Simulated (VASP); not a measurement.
Here is a VASP 6.6.1 calculation.

Contents of INCAR:

```
SYSTEM = CF4
PREC = Accurate
ENCUT = 520
EDIFF = 1E-6
ISMEAR = -1
SIGMA = 0.02
LREAL = .FALSE.
LASPH = .TRUE.
NELM = 120
ALGO = Normal
ISIF = 2
LWAVE = .FALSE.
LCHARG = .TRUE.
GGA = PE
LELF = .TRUE.
LVHAR = .TRUE.
NBANDS = 117
GGA_COMPAT = .FALSE.
```

Contents of KPOINTS:

```
regular mesh
0
G
  1 1 1
  0 0 0
```

POSCAR

```
CF4
1.0
    8.4371370000      0.0000000000      0.0000000000
    0.0000000000      8.4371370000      0.0000000000
    0.0000000000      0.0000000000      8.4371370000
C F
6 24
Direct
    0.8610977871      0.3797615234      0.6043993359
    0.9813044401      0.1055215768      0.1372384969
    0.3568983175      0.4074486405      0.5290775769
    0.2966053532      0.7096008990      0.0844006681
    0.7452883603      0.8773947845      0.6449107085
    0.5161822073      0.2573503310      0.0062817517
    0.9299125995      0.4548936446      0.7259808629
    0.9717988460      0.2796683282      0.5545364500
    0.7357590614      0.2922910935      0.6452188699
    0.8195197020      0.4769508899      0.4871320686
    0.9272813752      0.2425704359      0.1908585815
    1.0247670507      0.1220437691     -0.0182289324
    1.0883431192      0.0256722156      0.2242940941
    0.8425843980      0.0224839303      0.1436506246
    0.4492637728      0.5333918366      0.5598463081
    0.3017729829      0.3530462999      0.6632581645
    0.2242348323      0.4544669596      0.4468577433
    0.4393433460      0.2992247252      0.4456962119
    0.2399866211      0.6160027981     -0.0391720556
    0.4225604017      0.6385104331      0.1487708449
    0.3338099168      0.8491031970      0.0256959203
    0.1873265777      0.7238592902      0.1965595675
    0.8144587435      0.9667497399      0.7565006945
    0.6840946165      0.7366953980      0.6956388168
    0.6180058472      0.9625658562      0.5801968132
    0.8554323582      0.8392894414      0.5339488976
    0.6035104088      0.2621860946      0.1440654573
    0.3624333705      0.2797631471      0.0441500476
    0.5578906684      0.3838742929     -0.0806908789
    0.5332733130      0.1187606649     -0.0586810431
```

Potentials or basis: VASP PAW PBE potentials, release 64 (C, F).

The run is started by

```sh
$ cat potpaw_PBE.64/C/POTCAR potpaw_PBE.64/F/POTCAR > POTCAR
$ mpirun -np 1 vasp_gam > vasp.out
```

(1) Estimate the pressure.

(2) Estimate the largest force.

Results:

(1) 0.3 GPa.

(2) 2.904 eV/Å.

Caveat: the k points lie up to 0.74 Å⁻¹ apart.

Cost: the PBE single point behind this (30 atoms in its input) took 3.2 min on one MPI rank of Intel Xeon 8481C. The host was shared with other jobs.
